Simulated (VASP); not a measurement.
# F (Im-3m) in VASP: further runs

Runs on F. Level: PBE. Tasks: single point, relaxation of cell and atoms.

All numbers are computed with VASP 6.6.1; they aren't measurements. Logs are shortened: lines on timing, memory, paths and dates and some standing lists are left out, and cuts for length are marked.

### 1 The cell of the first run

It takes space group Im-3m (No. 229, cubic). The conventional cell has a = 2.722 Å, b = 2.722 Å, c = 2.722 Å, α = 90.00°, β = 90.00°, γ = 90.00°. Within 3.1 Å of F (site symmetry m-3m) lie 14 F at 2.36 to 2.72 Å.

### 2 Single point, PBE

File INCAR:

```
SYSTEM = F
PREC = Accurate
ENCUT = 520
EDIFF = 1E-6
ISMEAR = -5
SIGMA = 0.1
LREAL = .False.
LASPH = .True.
NELM = 60
ALGO = Normal
ISIF = 2
LWAVE = .False.
LCHARG = .False.
GGA = PE
NBANDS = 10
```

File KPOINTS:

```
regular mesh
0
Gamma
  18 18 18
  0 0 0
```

File POSCAR:

```
F
1.0
   -1.3608131478      1.3608131478      1.3608131478
    1.3608131478     -1.3608131478      1.3608131478
    1.3608131478      1.3608131478     -1.3608131478
F
1
Direct
    0.0000000000      0.0000000000      0.0000000000
```

Potentials or basis: VASP PAW PBE potentials, release 64 (F).

Started as:

```bash
> cat potpaw_PBE.64/F/POTCAR > POTCAR
> mpirun -np 1 vasp_std > vasp.out
```

OUTCAR:

```text
SYSTEM = F
   PREC = Accurate
   ENCUT = 520
   EDIFF = 1E-6
   ISMEAR = -5
   LREAL = .False.
   LASPH = .True.
   NELM = 60
   ISIF = 2
   GGA = PE

 ion  position               nearest neighbor table
   1  0.000  0.000  0.000-

  LATTYP: Found a body centered cubic cell.
 ALAT       =     2.7216262956

  Lattice vectors:

 A1 = (  -1.3608131478,   1.3608131478,   1.3608131478)
 A2 = (   1.3608131478,  -1.3608131478,   1.3608131478)
 A3 = (   1.3608131478,   1.3608131478,  -1.3608131478)

Analysis of symmetry for initial positions (statically):
=====================================================================
 Subroutine PRICEL returns:
 Original cell was already a primitive cell.

 Routine SETGRP: Setting up the symmetry group for a
 body centered cubic supercell.

 Subroutine GETGRP returns: Found 48 space group operations
 (whereof 48 operations were pure point group operations)
 out of a pool of 48 trial point group operations.

The static configuration has the point symmetry O_h .

Analysis of symmetry for dynamics (positions and initial velocities):
=====================================================================
 Subroutine PRICEL returns:
 Original cell was already a primitive cell.

 Routine SETGRP: Setting up the symmetry group for a
 body centered cubic supercell.

 Subroutine GETGRP returns: Found 48 space group operations
 (whereof 48 operations were pure point group operations)
 out of a pool of 48 trial point group operations.

The dynamic configuration has the point symmetry O_h .

 Subroutine INISYM returns: Found 48 space group operations
 (whereof 48 operations are pure point group operations),
 and found     1 'primitive' translations

----------------------------------------------------------------------------------------

                                     Primitive cell

  volume of cell :      10.0799

  direct lattice vectors                    reciprocal lattice vectors
    -1.360813148  1.360813148  1.360813148     0.000000000  0.367427373  0.367427373
     1.360813148 -1.360813148  1.360813148     0.367427373  0.000000000  0.367427373
     1.360813148  1.360813148 -1.360813148     0.367427373  0.367427373  0.000000000

  length of vectors
     2.356997512  2.356997512  2.356997512     0.519620774  0.519620774  0.519620774

  position of ions in fractional coordinates (direct lattice)
     0.000000000  0.000000000  0.000000000

  ion indices of the primitive-cell ions
   primitive index   ion index
                 1           1

----------------------------------------------------------------------------------------

 KPOINTS: regular mesh

Automatic generation of k-mesh.
 Grid dimensions read from file:
 generate k-points for:   18   18   18

 Generating k-lattice:

  Cartesian coordinates                     Fractional coordinates (reciprocal lattice)
     0.000000000  0.020412632  0.020412632     0.055555556  0.000000000  0.000000000
     0.020412632  0.000000000  0.020412632     0.000000000  0.055555556  0.000000000
     0.020412632  0.020412632  0.000000000     0.000000000  0.000000000  0.055555556

  Length of vectors
     0.028867821  0.028867821  0.028867821

  Shift w.r.t. Gamma in fractional coordinates (k-lattice)
     0.000000000  0.000000000  0.000000000

 TETIRR: Found   6794 inequivalent tetrahedra from    34992

 Subroutine IBZKPT returns following result:
 ===========================================

 Found    195 irreducible k-points:

 Following reciprocal coordinates:
            Coordinates               Weight
  0.000000  0.000000  0.000000      1.000000
  0.055556  0.000000  0.000000     12.000000
  0.111111  0.000000  0.000000     12.000000
  0.166667  0.000000  0.000000     12.000000
  0.222222  0.000000  0.000000     12.000000
  0.277778  0.000000  0.000000     12.000000
[... 16 lines left out ...]
  0.333333  0.111111  0.000000     48.000000
  0.388889  0.111111  0.000000     48.000000
 [... further k-points ...]
   k-points           NKPTS =    195   k-points in BZ     NKDIM =    195   number of bands    NBANDS=     10
   number of dos      NEDOS =    301   number of ions     NIONS =      1
   total plane-waves  NPLWV =   5832
   dimension x,y,z NGX =    18 NGY =   18 NGZ =   18
   dimension x,y,z NGXF=    36 NGYF=   36 NGZF=   36
   ions per type =               1
   NGX,Y,Z   is equivalent  to a cutoff of  12.70, 12.70, 12.70 a.u.
   NGXF,Y,Z  is equivalent  to a cutoff of  25.39, 25.39, 25.39 a.u.
 SYSTEM =  F
   PREC   = accura    normal or accurate (medium, high low for compatibility)
   ISTART =      0    job   : 0-new  1-cont  2-samecut
   ICHARG =      2    charge: 1-file 2-atom 10-const
   ISPIN  =      1    spin polarized calculation?
   LNONCOLLINEAR =      F non collinear calculations
   LSORBIT =      F    spin-orbit coupling
   LASPH  =      T    aspherical Exc in radial PAW
   ENCUT  =  520.0 eV  38.22 Ry    6.18 a.u.   4.38  4.38  4.38*2*pi/ulx,y,z
[... 62 lines left out ...]
      4      -2.9474      0.00000
      5      10.3381      0.00000
      6      33.0082      0.00000
      7      33.0082      0.00000
      8      33.0082      0.00000
      9      36.0995      0.00000
     10      36.0995      0.00000

 k-point     2 :       0.0556    0.0000    0.0000
  band No.  band energies     occupation
      1     -25.1128      2.00000
      2      -3.1012     -0.12798
      3      -2.9803      0.00000
      4      -2.9513      0.00000
      5      10.5221      0.00000
      6      32.0745      0.00000
      7      32.2949      0.00000
      8      33.1773      0.00000
      9      34.9903      0.00000
     10      35.4207      0.00000

 k-point     3 :       0.1111    0.0000    0.0000
  band No.  band energies     occupation
      1     -24.9844      2.00000
      2      -3.5290      1.91538
      3      -3.0743      0.00000
      4      -2.9626      0.00000
      5      11.0419      0.00000
      6      29.6890      0.00000
      7      30.9084      0.00000
      8      33.6735      0.00000
      9      34.4506      0.00000
     10      34.9089      0.00000

 k-point     4 :       0.1667    0.0000    0.0000
  band No.  band energies     occupation
      1     -24.7810      2.00000
      2      -4.1513      2.00002
      3      -3.2156     -0.04738
      4      -2.9799      0.00000
      5      11.8146      0.00000
      6      27.1985      0.00000
      7      29.4930      0.00000
      8      33.6730      0.00000
      9      34.4586      0.00000
     10      35.3769      0.00000

 k-point     5 :       0.2222    0.0000    0.0000
  band No.  band energies     occupation
      1     -24.5212      2.00000
      2      -4.8745      2.00000
      3      -3.3854      0.98991
      4      -3.0017      0.00000
      5      12.7403      0.00000
      6      24.9667      0.00000
      7      28.2274      0.00000
      8      33.1400      0.00000
      9      35.4690      0.00000
     10      36.0530      0.00000

 k-point     6 :       0.2778    0.0000    0.0000
  band No.  band energies     occupation
      1     -24.2317      2.00000
      2      -5.6108      2.00000
      3      -3.5620      2.03024
      4      -3.0254      0.00000
      5      13.7258      0.00000
      6      23.0645      0.00000
      7      27.1663      0.00000
      8      32.8393      0.00000
      9      36.6069      0.00000
     10      36.7802      0.00000
[... 183 lines left out ...]
 k-point    21 :       0.2222    0.1111    0.0000
  band No.  band energies     occupation
      1     -24.1412      2.00000
      2      -5.6812      2.00000
      3      -3.6716      2.01313
      4      -3.1640     -0.00347
      5      14.0932      0.00000
      6      22.9588      0.00000
      7      25.9020      0.00000
      8      33.4568      0.00000
      9      36.5439      0.00000
     10      38.2769      0.00000

 k-point    22 :       0.2778    0.1111   -0.0000
  band No.  band energies     occupation
      1     -23.8687      2.00000
      2      -6.2551      2.00000
      3      -3.8853      2.00000
      4      -3.1958     -0.01440
      5      15.0575      0.00000
      6      21.4903      0.00000
      7      25.2041      0.00000
      8      33.4323      0.00000
      9      37.3470      0.00000
     10      39.0490      0.00000

 k-point    23 :       0.3333    0.1111    0.0000
  band No.  band energies     occupation
      1     -23.6361      2.00000
      2      -6.7178      2.00000
      3      -4.0588      2.00000
      4      -3.2212     -0.02970
      5      15.9476      0.00000
      6      20.3166      0.00000
      7      24.7069      0.00000
      8      33.4408      0.00000
      9      37.8809      0.00000
     10      39.8271      0.00000

 k-point    24 :       0.3889    0.1111    0.0000
  band No.  band energies     occupation
      1     -23.4788      2.00000
      2      -7.0190      2.00000
      3      -4.1711      2.00000
      4      -3.2377     -0.03204
      5      16.6692      0.00000
      6      19.4641      0.00000
      7      24.4066      0.00000
      8      33.4586      0.00000
      9      38.1341      0.00000
     10      40.4619      0.00000

 [... further k-points ...]

------------------------ aborting loop because EDIFF is reached ----------------------------------------

  FORCE on cell =-STRESS in cart. coord.  units (eV):
  Direction    XX          YY          ZZ          XY          YZ          ZX
  --------------------------------------------------------------------------------------
  -------------------------------------------------------------------------------------
  Total       -0.0618209     -0.0618209     -0.0618209      0.0000000     -0.0000000     -0.0000000
  in kB       -9.8263099     -9.8263099     -9.8263099      0.0000000     -0.0000000     -0.0000000
  external PRESSURE =      -9.8263099 kB  Pullay stress =       0.0000000 kB

 VOLUME and BASIS-vectors are now :
 -----------------------------------------------------------------------------
  energy-cutoff  :      520.00
  volume of cell :       10.08
      direct lattice vectors                 reciprocal lattice vectors
    -1.360813148  1.360813148  1.360813148     0.000000000  0.367427373  0.367427373
     1.360813148 -1.360813148  1.360813148     0.367427373  0.000000000  0.367427373
     1.360813148  1.360813148 -1.360813148     0.367427373  0.367427373  0.000000000

 POSITION                                       TOTAL-FORCE (eV/Angst)
 -----------------------------------------------------------------------------------
      0.00000      0.00000      0.00000        -0.000000      0.000000      0.000000
 -----------------------------------------------------------------------------------
    total drift:                                0.000000      0.000000      0.000000

  FREE ENERGIE OF THE ION-ELECTRON SYSTEM (eV)
  ---------------------------------------------------
  free  energy   TOTEN  =        -0.8107104098 eV

  energy  without entropy=       -0.8107104098  energy(sigma->0) =       -0.81071041
```

Wall time 31 s (1 thread of Intel Xeon 8259CL, shared host); peak memory 0.14 GiB.

What came out:

```yaml
Free_energy: -0.8107 eV
Pressure: -1.0 GPa
Band_gap_on_the_k_mesh: zero (an odd number of electrons rules out a gap without spin polarisation)
```

Levels at points of the mesh, in eV from the Fermi level:
```tsv
k point	band 1	band 2	band 3	band 4	band 5	band 6	band 7	band 8	band 9
(0.00, 0.00, 0.00)	-21.76	0.45	0.45	0.45	13.73	36.40	36.40	36.40	39.49
(0.50, 0.00, 0.00)	-20.08	-3.90	-0.57	0.31	19.89	22.54	28.64	36.26	41.32
(0.50, 0.50, 0.50)	-19.16	-1.98	-1.98	-1.98	20.39	20.39	31.89	31.89	31.89
```

Caveat: an odd number of electrons without spin polarisation forces a metal; a magnetic or distorted state may lie lower; tetrahedron occupations give inexact forces and stress in metals.

### 3 Single point, PBE

File INCAR:

```
  PREC = Accurate
  ENCUT = 520
  EDIFF = 1E-7
  ISMEAR = -1
  SIGMA = 0.05
  LREAL = F
  LASPH = T
  NELM = 100
  ALGO = Normal
  ISIF = 2
  LWAVE = F
  LCHARG = T
  GGA = PE
  LELF = T
  LVHAR = T
  NBANDS = 10
```

File KPOINTS:

```
Automatic mesh
0
Gamma
  18 18 18
  0.5 0.5 0.5
```

File POSCAR:

```
F
1.0
   -1.3607922680      1.3607922680      1.3607922680
    1.3607922680     -1.3607922680      1.3607922680
    1.3607922680      1.3607922680     -1.3607922680
F
1
Direct
    0.0000000000      0.0000000000      0.0000000000
```

Potentials or basis: VASP PAW PBE potentials, release 64 (F).

Started as:

```bash
> cat potpaw_PBE.64/F/POTCAR > POTCAR
> mpirun -np 1 vasp_std > vasp.out
```

Run time: 22 s. Hardware: 1 thread of Intel Xeon 8259CL, shared host; peak memory 0.12 GiB.

It converged, with:

| Quantity | Value |
| --- | --- |
| Free energy | -0.8235 eV |
| Pressure | -0.7 GPa |
| Band gap on the k mesh | zero (an odd number of electrons rules out a gap without spin polarisation) |

Levels at points of the mesh, in eV from the Fermi level:
```csv
k point,band 1,band 2,band 3,band 4,band 5,band 6,band 7,band 8,band 9
"(0.03, 0.03, 0.03)",-21.70,0.20,0.42,0.42,14.00,35.13,35.13,36.67,38.61
```

Caveat: an odd number of electrons without spin polarisation forces a metal; a magnetic or distorted state may lie lower.

### 4 Relaxation of cell and atoms, PBE

This run uses another cell than the first one, of 11.12 Å³/atom.

File INCAR:

```
  PREC = Accurate
  ENCUT = 600
  EDIFF = 1E-6
  ISMEAR = -1
  SIGMA = 0.05
  LREAL = False
  LASPH = True
  NELM = 100
  ALGO = Normal
  ISIF = 3
  LWAVE = False
  LCHARG = False
  GGA = PE
  IBRION = 2
  NSW = 100
  EDIFFG = -0.005
```

File KPOINTS:

```
regular mesh
0
Gamma
  18 18 18
```

File POSCAR:

```
F
1.0
   -1.4062500000      1.4062500000      1.4062500000
    1.4062500000     -1.4062500000      1.4062500000
    1.4062500000      1.4062500000     -1.4062500000
F
1
Direct
    0.0000000000      0.0000000000      0.0000000000
```

Started as:

```bash
> cat potpaw_PBE.64/F/POTCAR > POTCAR
> mpirun -np 1 vasp_std > vasp.out
```

Run time: 46 s. Hardware: 1 thread of Intel Xeon 8259CL, shared host; peak memory 0.13 GiB.

It converged, with:

| Property | Result |
| --- | --- |
| Free energy | -0.8285 eV |
| Relaxed volume | 9.91 Å³/atom |
| Relaxed cell | a = 2.344 Å, b = 2.344 Å, c = 2.344 Å, α = 109.47°, β = 109.47°, γ = 109.47° |
| Space group after relaxing (to 0.1 Å) | Im-3m (No. 229) |
| Energy gained by relaxing | 19.4 meV/atom |
| Ionic steps | 4 |
| Pressure after relaxing | 0.1 GPa |
| Band gap on the k mesh | zero (an odd number of electrons rules out a gap without spin polarisation) |

The path:
| step | energy change (eV) | largest force (eV/Å) | pressure (GPa) | volume (Å³) |
| --- | --- | --- | --- | --- |
| 1 | 0.0000 | 0.0000 | -4.54 | 11.12 |
| 2 | -0.0120 | 0.0000 | -3.10 | 10.62 |
| 3 | -0.0193 | 0.0000 | -0.43 | 10.00 |
| 4 | -0.0194 | 0.0000 | 0.06 | 9.91 |

Final structure:
```xyz
1
Lattice="-1.3532 1.3532 1.3532 1.3532 -1.3532 1.3532 1.3532 1.3532 -1.3532" Properties=species:S:1:pos:R:3 pbc="T T T"
F     2.7065    0.0000    0.0000
```

Levels at points of the mesh, in eV from the Fermi level:
| k point | band 1 | band 2 | band 3 | band 4 | band 5 | band 6 | band 7 |
| --- | --- | --- | --- | --- | --- | --- | --- |
| (0.00, 0.00, 0.00) | -21.87 | 0.45 | 0.45 | 0.45 | 13.87 | 36.62 | 36.62 |
| (0.50, 0.00, 0.00) | -20.12 | -4.01 | -0.59 | 0.31 | 19.99 | 22.72 | 28.77 |
| (0.50, 0.50, 0.50) | -19.16 | -2.04 | -2.04 | -2.04 | 20.42 | 20.42 | 32.14 |

Caveat: an odd number of electrons without spin polarisation forces a metal; a magnetic or distorted state may lie lower.

### 5 Relaxation of cell and atoms, PBE

This run uses another cell than the first one, of 11.12 Å³/atom.

File INCAR:

```
  ALGO = Normal
  EDIFF = 1E-6
  EDIFFG = -0.005
  ENCUT = 600
  GGA = PE
  IBRION = 2
  ISIF = 3
  ISMEAR = -1
  LASPH = T
  LCHARG = F
  LREAL = F
  LWAVE = F
  NELM = 80
  NSW = 100
  PREC = Accurate
  SIGMA = 0.05
```

File KPOINTS:

```
Automatic mesh
0
Gamma
  18 18 18
  0.5 0.5 0.5
```

POSCAR is that of step 4.

Started as:

```bash
> cat potpaw_PBE.64/F/POTCAR > POTCAR
> mpirun -np 1 vasp_std > vasp.out
```

It took 46 s on 1 thread of Intel Xeon 8259CL, shared host; peak memory 0.13 GiB.

Results (log left out):

```
Free energy                           : -0.8286 eV
Relaxed volume                        : 9.91 Å³/atom
Relaxed cell                          : a = 2.344 Å, b = 2.344 Å, c = 2.344 Å, α = 109.47°, β = 109.47°, γ = 109.47°
Space group after relaxing (to 0.1 Å) : Im-3m (No. 229)
Energy gained by relaxing             : 19.4 meV/atom
Ionic steps                           : 4
Pressure after relaxing               : 0.1 GPa
Band gap on the k mesh                : zero (an odd number of electrons rules out a gap without spin polarisation)
```

The path:
```
step  energy change (eV)  largest force (eV/Å)  pressure (GPa)  volume (Å³)
   1              0.0000                0.0000           -4.55        11.12
   2             -0.0121                0.0000           -3.10        10.62
   3             -0.0193                0.0000           -0.36         9.99
   4             -0.0194                0.0000            0.05         9.91
```

Final structure:
```
CELL_PARAMETERS angstrom
-1.35332 1.35332 1.35332
1.35332 -1.35332 1.35332
1.35332 1.35332 -1.35332
ATOMIC_POSITIONS crystal
F 0.00000 0.00000 0.00000
```

Levels at points of the mesh, in eV from the Fermi level:
| k point | band 1 | band 2 | band 3 | band 4 | band 5 | band 6 | band 7 |
| --- | --- | --- | --- | --- | --- | --- | --- |
| (0.03, 0.03, 0.03) | -21.80 | 0.21 | 0.43 | 0.43 | 14.14 | 35.33 | 35.33 |

Caveat: an odd number of electrons without spin polarisation forces a metal; a magnetic or distorted state may lie lower.

### 6 Summary

| task | cell | k mesh | cutoff (eV) | smearing | gap on the mesh (eV) | pressure (GPa) | relaxed volume (Å³/atom) |
| --- | --- | --- | --- | --- | --- | --- | --- |
| single point | a = 2.357 Å, angles 109.5°, 1 atom | 18 × 18 × 18 | 520 | tetrahedron | none | -1.0 | - |
| single point | a = 2.357 Å, angles 109.5°, 1 atom | 18 × 18 × 18, shifted | 520 | fermi-dirac 0.05 eV | none | -0.7 | - |
| relaxation of cell and atoms | relaxed from a = 2.436 Å, angles 109.5°, 1 atom | 18 × 18 × 18 | 600 | fermi-dirac 0.05 eV | none | 0.1 | 9.91 |
| relaxation of cell and atoms | relaxed from a = 2.436 Å, angles 109.5°, 1 atom | 18 × 18 × 18, shifted | 600 | fermi-dirac 0.05 eV | none | 0.1 | 9.91 |

Alike in all rows: level PBE; potentials or basis VASP PAW PBE potentials, release 64 (F); no spin polarisation.

Caveats: an odd number of electrons without spin polarisation forces a metal; a magnetic or distorted state may lie lower; tetrahedron occupations give inexact forces and stress in metals (at least some runs).

Absolute energies hang on the potentials; compare differences alone.
